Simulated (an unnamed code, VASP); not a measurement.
**WC in VASP and in the unnamed code**

Contents of INCAR:

```
SYSTEM = WC
PREC = Accurate
ENCUT = 1300
EDIFF = 1E-6
ISMEAR = -1
SIGMA = 0.15
LREAL = .FALSE.
LASPH = .TRUE.
NELM = 120
ALGO = Normal
ISIF = 2
LWAVE = .FALSE.
LCHARG = .FALSE.
NBANDS = 16
GGA_COMPAT = .FALSE.
```

File KPOINTS:

```
Automatic mesh
0
G
  8 8 8
  0 0 0
```

File POSCAR:

```
WC
1.0
    0.0000000000      2.1926800000      2.1926800000
    2.1926800000      0.0000000000      2.1926800000
    2.1926800000      2.1926800000      0.0000000000
W C
1 1
Direct
    0.9985400000      0.0177800000      0.9937700000
    0.4918800000      0.5087100000      0.5022500000
```

Input for the unnamed code:

```yaml
crystal:
  lattice:
    - [0.0, 2.19268, 2.19268]
    - [2.19268, 0.0, 2.19268]
    - [2.19268, 2.19268, 0.0]
  atoms:
    - { symbol: W, position: [0.99854, 0.01778, 0.99377] }
    - { symbol: C, position: [0.49188, 0.50871, 0.50225] }
basis:
  ecutwfc: 540.0
  xc_grid: 2
kpoints:
  mp_grid:
    grid: [8, 8, 8]
hamiltonian:
  xc: lda
scf:
  convergence:
    dr2_threshold: 1.0e-09
  occupations:
    method: fermi_dirac
    width: 0.15
output:
  forces: true
  stress: true
```

Alike in both runs: task single point; functional LDA; k mesh 8 × 8 × 8; occupations fermi-dirac, width 0.15 eV; no spin polarisation.

|  | VASP | unnamed code |
| --- | --- | --- |
| version | VASP 6.6.1 | unnamed code |
| potentials or method | VASP PAW LDA potentials, release 64 (W_sv, C_h), cutoff 1300 eV | plane waves, PAW |
| valence electrons in the cell | 18 | 18 |

The unnamed code gave:

* pressure (GPa): -15.2
* traceless stress, the component that is largest in VASP (GPa): 0.40
* rms of the force components (eV/Å): 0.119

Q: What did VASP give for the same quantities?

A: Pressure (GPa): -13.1; traceless stress, the component that is largest in VASP (GPa): 0.40; rms of the force components (eV/Å): 0.123.

LDA's correlation is that of Perdew and Zunger in VASP and of Perdew and Wang (1992) in the unnamed code. Atom by atom the forces differ by 0.004 eV/Å (rms over components). The unnamed code's warnings: stress scf threshold loose.

Spin-orbit coupling is off throughout.
